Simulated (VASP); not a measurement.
The system is Co.

```
Co
1.0
     2.47200    0.00000    0.00000
    -1.23600    2.14081    0.00000
     0.00000    0.00000    4.02114
Co
2
Cartesian
  1.2360 0.7136 3.0159
  0.0000 1.4272 1.0053
```

```yaml
Program: VASP 6.6.1
Task: relaxation of cell and atoms
Functional: PBE
Potentials_or_basis: VASP PAW PBE potentials, release 64 (Co)
Cutoff: 600 eV
k_mesh: 12 × 12 × 7
Occupations: fermi-dirac, width 0.05 eV
Spin: collinear spin, ferromagnetic start
Starting_moments: "[2.0, 2.0] μB"
```

At the start: pressure 3.8 GPa; volume 10.64 Å³/atom.

Problem. Where does the relaxation end?

Solution. Over 4 steps the energy falls by 2.8 meV/atom and the volume is 10.83 Å³/atom (+1.8 %); space group P6_3/mmc (No. 194, to 0.1 Å) before and after; moment 3.23 μB per cell.

Step by step:
| step | energy change (eV) | largest force (eV/Å) | pressure (GPa) | volume (Å³) |
| --- | --- | --- | --- | --- |
| 1 | 0.0000 | 0.0000 | 3.83 | 21.28 |
| 2 | -0.0007 | 0.0000 | -3.70 | 22.07 |
| 3 | -0.0053 | 0.0000 | -0.22 | 21.68 |
| 4 | -0.0056 | 0.0000 | -0.02 | 21.66 |

Final structure:
```
Co
1.0
     2.49405    0.00000    0.00000
    -1.24702    2.15991    0.00000
     0.00000    0.00000    4.02127
Co
2
Cartesian
  1.2470 0.7200 3.0160
  0.0000 1.4399 1.0053
```

The PBE cell relaxation behind this (2 atoms in its input) took 59 s of wall time on one MPI rank of AMD EPYC 9R45 (Zen 5). The command was `mpirun -np 1 vasp_std > vasp.out`. The host was shared, so the time is rough.
